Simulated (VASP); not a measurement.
# BeTe6Br (Pm-3) in VASP: single point with PBE

Aim: the single point of BeTe6Br with PBE.

All numbers are computed with VASP 6.6.1; they aren't measurements. Logs are shortened: lines on timing, memory, paths and dates and some standing lists are left out, and cuts for length are marked.

## 1. The cell of the first run

It takes space group Pm-3 (No. 200, cubic). The conventional cell has a = 6.326 Å, b = 6.326 Å, c = 6.326 Å, α = 90.00°, β = 90.00°, γ = 90.00°. Within 4.6 Å of Be (site symmetry m-3) lie 12 Te at 3.54 Å. Te (site symmetry mm2) has 10 Te at 3.16 to 3.87 Å and 2 Br at 3.54 Å and 2 Be at 3.54 Å within 4.2 Å. Br (site symmetry m-3) has 12 Te at 3.54 Å within 4.6 Å.

The cell was generated, and may not be a known phase.

## 2. Single point, PBE

INCAR

```
SYSTEM = BeTe6Br
PREC     = Accurate       ! precision mode
ENCUT    = 520            ! plane-wave cutoff, eV
EDIFF    = 1E-7           ! SCF threshold, eV
ISMEAR   = 0              ! smearing method
SIGMA    = 0.1            ! smearing width, eV
LREAL    = .FALSE.        ! projectors in reciprocal space
LASPH    = .TRUE.         ! aspherical terms in the spheres
NELM     = 80             ! most SCF steps
ALGO     = Normal         ! electronic algorithm
ISIF     = 2              ! what is computed and relaxed
LWAVE    = .FALSE.        ! write WAVECAR
LCHARG   = .FALSE.        ! write CHGCAR
GGA      = PE             ! functional
NBANDS   = 32             ! bands
```

KPOINTS

```
Automatic mesh
0
G
  4 4 4
  0 0 0
```

POSCAR

```
BeTe6Br
1.0
    6.3262147200      0.0000000000      0.0000000000
    0.0000000000      6.3262147200      0.0000000000
    0.0000000000      0.0000000000      6.3262147200
Be Te Br
1 6 1
Direct
    0.0000000000      0.0000000000      0.0000000000
    0.0000000000      0.5000000000      0.7498959900
    0.5000000000      0.2501040100      0.0000000000
    0.7498959900      0.0000000000      0.5000000000
    0.0000000000      0.5000000000      0.2501040100
    0.5000000000      0.7498959900      0.0000000000
    0.2501040100      0.0000000000      0.5000000000
    0.5000000000      0.5000000000      0.5000000000
```

Potentials or basis: VASP PAW PBE potentials, release 64 (Be, Te, Br).

Started as:

```bash
cat potpaw_PBE.64/Be/POTCAR potpaw_PBE.64/Te/POTCAR potpaw_PBE.64/Br/POTCAR > POTCAR
mpirun -np 1 vasp_std > vasp.out
```

OUTCAR:

```text
SYSTEM = BeTe6Br
   PREC = Accurate
   ENCUT = 520
   EDIFF = 1E-7
   ISMEAR = 0
   LREAL = .FALSE.
   LASPH = .TRUE.
   NELM = 80
   ISIF = 2
   GGA = PE

 ion  position               nearest neighbor table
   1  0.000  0.000  0.000-
   2  0.000  0.500  0.750-   5 3.16   5 3.16
   3  0.500  0.250  0.000-   6 3.16   6 3.16
   4  0.750  0.000  0.500-   7 3.16   7 3.16
   5  0.000  0.500  0.250-   2 3.16   2 3.16
   6  0.500  0.750  0.000-   3 3.16   3 3.16
   7  0.250  0.000  0.500-   4 3.16   4 3.16
   8  0.500  0.500  0.500-

  LATTYP: Found a simple cubic cell.
 ALAT       =     6.3262147200

  Lattice vectors:

 A1 = (   6.3262147200,   0.0000000000,   0.0000000000)
 A2 = (   0.0000000000,   6.3262147200,   0.0000000000)
 A3 = (   0.0000000000,   0.0000000000,   6.3262147200)

Analysis of symmetry for initial positions (statically):
=====================================================================
 Subroutine PRICEL returns:
 Original cell was already a primitive cell.

 Routine SETGRP: Setting up the symmetry group for a
 simple cubic supercell.

 Subroutine GETGRP returns: Found 24 space group operations
 (whereof 24 operations were pure point group operations)
 out of a pool of 48 trial point group operations.

The static configuration has the point symmetry T_h .

Analysis of symmetry for dynamics (positions and initial velocities):
=====================================================================
 Subroutine PRICEL returns:
 Original cell was already a primitive cell.

 Routine SETGRP: Setting up the symmetry group for a
 simple cubic supercell.

 Subroutine GETGRP returns: Found 24 space group operations
 (whereof 24 operations were pure point group operations)
 out of a pool of 48 trial point group operations.

The dynamic configuration has the point symmetry T_h .

 Subroutine INISYM returns: Found 24 space group operations
 (whereof 24 operations are pure point group operations),
 and found     1 'primitive' translations

----------------------------------------------------------------------------------------

                                     Primitive cell

  volume of cell :     253.1814

  direct lattice vectors                    reciprocal lattice vectors
     6.326214720  0.000000000  0.000000000     0.158072409  0.000000000  0.000000000
     0.000000000  6.326214720  0.000000000     0.000000000  0.158072409  0.000000000
     0.000000000  0.000000000  6.326214720     0.000000000  0.000000000  0.158072409

  length of vectors
     6.326214720  6.326214720  6.326214720     0.158072409  0.158072409  0.158072409

  position of ions in fractional coordinates (direct lattice)
     0.000000000  0.000000000  0.000000000
     0.000000000  0.500000000  0.749895990
     0.500000000  0.250104010  0.000000000
     0.749895990  0.000000000  0.500000000
     0.000000000  0.500000000  0.250104010
     0.500000000  0.749895990  0.000000000
     0.250104010  0.000000000  0.500000000
     0.500000000  0.500000000  0.500000000

  ion indices of the primitive-cell ions
   primitive index   ion index
                 1           1
                 2           2
                 3           3
                 4           4
                 5           5
                 6           6
                 7           7
                 8           8

----------------------------------------------------------------------------------------

 KPOINTS: Automatic mesh

Automatic generation of k-mesh.
 Grid dimensions read from file:
 generate k-points for:    4    4    4

 Generating k-lattice:

  Cartesian coordinates                     Fractional coordinates (reciprocal lattice)
     0.039518102  0.000000000  0.000000000     0.250000000  0.000000000  0.000000000
     0.000000000  0.039518102  0.000000000     0.000000000  0.250000000  0.000000000
     0.000000000  0.000000000  0.039518102     0.000000000  0.000000000  0.250000000

  Length of vectors
     0.039518102  0.039518102  0.039518102

  Shift w.r.t. Gamma in fractional coordinates (k-lattice)
     0.000000000  0.000000000  0.000000000

 Subroutine IBZKPT returns following result:
 ===========================================

 Found     11 irreducible k-points:

 Following reciprocal coordinates:
            Coordinates               Weight
  0.000000  0.000000  0.000000      1.000000
  0.250000  0.000000  0.000000      6.000000
  0.500000  0.000000  0.000000      3.000000
  0.250000  0.250000  0.000000     12.000000
  0.500000  0.250000  0.000000      6.000000
 -0.250000  0.500000  0.000000      6.000000
  0.500000  0.500000  0.000000      3.000000
  0.250000  0.250000  0.250000      8.000000
  0.500000  0.250000  0.250000     12.000000
  0.500000  0.500000  0.250000      6.000000
  0.500000  0.500000  0.500000      1.000000
   k-points           NKPTS =     11   k-points in BZ     NKDIM =     11   number of bands    NBANDS=     32
   number of dos      NEDOS =    301   number of ions     NIONS =      8
   total plane-waves  NPLWV = 110592
   dimension x,y,z NGX =    48 NGY =   48 NGZ =   48
   dimension x,y,z NGXF=    96 NGYF=   96 NGZF=   96
   ions per type =               1   6   1
   NGX,Y,Z   is equivalent  to a cutoff of  12.61, 12.61, 12.61 a.u.
   NGXF,Y,Z  is equivalent  to a cutoff of  25.23, 25.23, 25.23 a.u.
 SYSTEM =  BeTe6Br
   PREC   = accura    normal or accurate (medium, high low for compatibility)
   ISTART =      0    job   : 0-new  1-cont  2-samecut
   ICHARG =      2    charge: 1-file 2-atom 10-const
   ISPIN  =      1    spin polarized calculation?
   LNONCOLLINEAR =      F non collinear calculations
   LSORBIT =      F    spin-orbit coupling
   LASPH  =      T    aspherical Exc in radial PAW
   ENCUT  =  520.0 eV  38.22 Ry    6.18 a.u.  11.76 11.76 11.76*2*pi/ulx,y,z
   NELM   =     80;   NELMIN=  2; NELMDL= -5     # of ELM steps
   EDIFF  = 0.1E-06   stopping-criterion for ELM
   LREAL  =      F    real-space projection
   EDIFFG = 0.1E-05   stopping-criterion for IOM
   NSW    =      0    number of steps for IOM
   IBRION =     -1    ionic relax: 0-MD 1-quasi-New 2-CG
   NFREE  =      0    steps in history (QN), initial steepest desc. (CG)
   ISIF   =      2    stress and relaxation
   ISYM   =      2    0-nonsym 1-usesym 2-fastsym
   POTIM  = 0.5000    time-step for ionic-motion
   TEBEG  =    0.0;   TEEND  =   0.0 temperature during run
   PSTRESS=    0.0 pullay stress
   NELECT =      45.0000    total number of electrons
   NUPDOWN=      -1.0000    fix difference up-down
   EMIN   =  10.00;   EMAX   =-10.00  energy-range for DOS
   EFERMI =   0.00;   METHOD = LEGACY
   ISMEAR =     0;   SIGMA  =   0.10  broadening in eV -4-tet -1-fermi 0-gaus
   EFERMI_NEDOS =   21; number of points for ismear=-14 and -15
   IALGO  =     38    algorithm
   IMIX   =      4    mixing-type and parameters
     AMIX     =   0.40;   BMIX     =  1.00
     AMIX_MAG =   1.60;   BMIX_MAG =  1.00
  volume/ion in A,a.u.               =      31.65       213.57
  Fermi-wavevector in a.u.,A,eV,Ry     =   0.920453  1.739404 11.527321  0.847234
  Thomas-Fermi vector in A             =   2.045760
   LORBIT       =      0    0 simple, 1 ext, 2 COOP (PROOUT), +10 PAW based schemes
   GGA     = PE    functional components
   LHFCALC =     F    Hartree Fock is set to
   AEXX    =    0.0000 exact exchange contribution
   IVDW    =     0    specifies the selected vdW correction
   LEPSILON=     F    determine dielectric tensor
   LRPA    =     F    only Hartree local field effects (RPA)
 non-spin polarized calculation
 Gauss-broadening in eV      SIGMA  =   0.10
  energy-cutoff  :      520.00
  volume of cell :      253.18
 maximum number of plane-waves:      6859
   NGX = 23   NGY = 23   NGZ = 23

 number of electron      44.9999996 magnetization

 Free energy of the ion-electron system (eV)
  ---------------------------------------------------
  ext. energy  EPLUGINS =         0.00000000
  ---------------------------------------------------
  free energy    TOTEN  =       -18.33208414 eV

  energy without entropy =      -18.26910155  energy(sigma->0) =      -18.30059284

 E-fermi :   4.7116     XC(G=0):  -9.1290

 val. band max:        4.7039860682   @ k =   0.5000   0.5000   0.0000
 cond. band min:       4.7120484452   @ k =   0.2500   0.0000   0.0000
 fundamental gap:      0.0080623770
 Fermi energy:         4.7116319934

 k-point     1 :       0.0000    0.0000    0.0000
  band No.  band energies     occupation
      1      -9.7346      2.00000
      2      -7.3541      2.00000
      3      -6.3302      2.00000
      4      -6.3302      2.00000
      5      -4.8681      2.00000
      6      -4.8681      2.00000
[... 24 lines left out ...]
     31       8.3816      0.00000
     32       8.3816      0.00000

 k-point     2 :       0.2500    0.0000    0.0000
  band No.  band energies     occupation
      1      -9.7121      2.00000
      2      -7.2568      2.00000
      3      -6.5427      2.00000
      4      -6.1786      2.00000
      5      -5.1723      2.00000
      6      -4.8567      2.00000
[... 24 lines left out ...]
     31       8.3669      0.00000
     32       8.4942      0.00000
[... 278 lines left out ...]
     31       7.4417      0.00000
     32       8.2284      0.00000

 k-point    11 :       0.5000    0.5000    0.5000
  band No.  band energies     occupation
      1      -9.6282      2.00000
      2      -6.0692      2.00000
      3      -6.0692      2.00000
      4      -6.0692      2.00000
      5      -6.0534      2.00000
      6      -6.0534      2.00000
[... 24 lines left out ...]
     31       7.3079      0.00000
     32       7.3079      0.00000

------------------------ aborting loop because EDIFF is reached ----------------------------------------

  FORCE on cell =-STRESS in cart. coord.  units (eV):
  Direction    XX          YY          ZZ          XY          YZ          ZX
  --------------------------------------------------------------------------------------
  -------------------------------------------------------------------------------------
  Total       -8.0078822     -8.0078822     -8.0078822      0.0000000     -0.0000000      0.0000000
  in kB      -50.6753166    -50.6753166    -50.6753166      0.0000000     -0.0000000      0.0000000
  external PRESSURE =     -50.6753166 kB  Pullay stress =       0.0000000 kB

 VOLUME and BASIS-vectors are now :
 -----------------------------------------------------------------------------
  energy-cutoff  :      520.00
  volume of cell :      253.18
      direct lattice vectors                 reciprocal lattice vectors
     6.326214720  0.000000000  0.000000000     0.158072409  0.000000000  0.000000000
     0.000000000  6.326214720  0.000000000     0.000000000  0.158072409  0.000000000
     0.000000000  0.000000000  6.326214720     0.000000000  0.000000000  0.158072409

 POSITION                                       TOTAL-FORCE (eV/Angst)
 -----------------------------------------------------------------------------------
      0.00000      0.00000      0.00000        -0.000000      0.000000     -0.000000
      0.00000      3.16311      4.74400        -0.000000      0.000000      0.360332
      3.16311      1.58221      0.00000        -0.000000     -0.360332     -0.000000
      4.74400      0.00000      3.16311         0.360332      0.000000     -0.000000
      0.00000      3.16311      1.58221        -0.000000     -0.000000     -0.360332
      3.16311      4.74400      0.00000        -0.000000      0.360332     -0.000000
      1.58221      0.00000      3.16311        -0.360332     -0.000000     -0.000000
      3.16311      3.16311      3.16311        -0.000000      0.000000     -0.000000
 -----------------------------------------------------------------------------------
    total drift:                               -0.000000     -0.000000      0.000000

  FREE ENERGIE OF THE ION-ELECTRON SYSTEM (eV)
  ---------------------------------------------------
  free  energy   TOTEN  =       -18.3320841352 eV

  energy  without entropy=      -18.2691015519  energy(sigma->0) =      -18.30059284
```

Run time: 3.2 min. Hardware: 1 thread of AMD EPYC 7R43 (Zen 3), shared host; peak memory 0.31 GiB.

What came out:

```yaml
Free_energy: -18.3321 eV
Pressure: -5.1 GPa
Largest_force: 0.360 eV/Å
Band_gap_on_the_k_mesh: zero (an odd number of electrons rules out a gap without spin polarisation)
```

Forces in eV/Å, atoms in the order of the input:
```
Be   0.000  0.000  0.000
Te   0.000  0.000  0.360
Te   0.000 -0.360  0.000
Te   0.360  0.000  0.000
Te   0.000  0.000 -0.360
Te   0.000  0.360  0.000
Te  -0.360  0.000  0.000
Br   0.000  0.000  0.000
```

Caveat: the cell stands under tension; spin-orbit coupling is left out, which moves the levels of the heavy elements; an odd number of electrons without spin polarisation forces a metal; a magnetic or distorted state may lie lower.
